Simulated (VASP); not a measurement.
Write the native input for VASP 6.6.1 that does the following.

| Property | Result |
| --- | --- |
| Task | single point |
| Functional | PBE |
| Potentials or basis | VASP PAW PBE potentials, release 64 (Co, O) |
| Cutoff | 600 eV |
| k mesh | 3 × 3 × 3 |
| Occupations | fermi-dirac, width 0.1 eV |
| Spin | collinear spin, antiferromagnetic start |
| Starting moments | [2.7, -2.7, 0.0, 0.0] μB |
| Hubbard terms | Co d U = 4.0 eV |
| Dipole correction | no |
| Further INCAR settings | ALGO = Normal; EDIFF = 1e-06; NBANDS = 27 |

The structure of CoO lies in POSCAR:

```
CoO
1.0
    4.3010000000      2.1505000000      2.1505000000
    2.1505000000      4.3010000000      2.1505000000
    2.1505000000      2.1505000000      4.3010000000
Co O
2 2
Direct
    0.0000000000      0.0000000000      0.0000000000
    0.5000000000      0.5000000000      0.5000000000
    0.2824000000      0.2298000000      0.2704000000
    0.7494000000      0.7483000000      0.7487000000
```

These files were run (other wordings do the same):

INCAR

```
PREC     = Accurate       # precision mode
ENCUT    = 600            # plane-wave cutoff, eV
EDIFF    = 1E-6           # SCF threshold, eV
ISMEAR   = -1             # smearing method
SIGMA    = 0.1            # smearing width, eV
LREAL    = F              # projectors in reciprocal space
LASPH    = T              # aspherical terms in the spheres
NELM     = 200            # most SCF steps
ALGO     = Normal         # electronic algorithm
ISIF     = 2              # what is computed and relaxed
LWAVE    = F              # write WAVECAR
LCHARG   = F              # write CHGCAR
ISPIN    = 2              # spin polarisation
MAGMOM   = 2.7 -2.7 0 0   # initial moments
LORBIT   = 11             # projections on sites
LMAXMIX  = 4              # l up to which the mixer works
LDAU     = T              # DFT+U
LDAUTYPE = 2            
LDAUL    = 2 -1           # shell
LDAUU    = 4 0            # U, eV
LDAUJ    = 0 0          
LDAUPRINT= 1            
GGA      = PE             # functional
NBANDS   = 27             # bands
GGA_COMPAT= F
```

KPOINTS

```
Automatic mesh
0
Gamma
  3 3 3
```

Potentials or basis: VASP PAW PBE potentials, release 64 (Co, O).

Launch:

```bash
$ cat potpaw_PBE.64/Co/POTCAR potpaw_PBE.64/O/POTCAR > POTCAR
$ mpirun -np 1 vasp_std > vasp.out
```

It gave:

```yaml
Pressure: -2.9 GPa
Largest_force: 1.731 eV/Å
Band_gap_on_the_k_mesh: zero (filled and empty bands overlap)
Net_moment: 0.00 μB per cell
Site_moments: Co +2.68, -2.65; O -0.02, -0.05 μB
Valence_electrons_inside_the_program's_atomic_spheres: Co 7.86, 7.72; O 5.00, 4.99
```

Caveat: the k points lie up to 0.81 Å⁻¹ apart, too coarse for converged energies, forces and pressures; forces of over 1 eV/Å act on the atoms, so gaps and moduli don't describe the material at rest.

Run time: 6.9 min on 1 thread of Intel Xeon 8481C, on a shared host, peak memory 0.34 GiB.
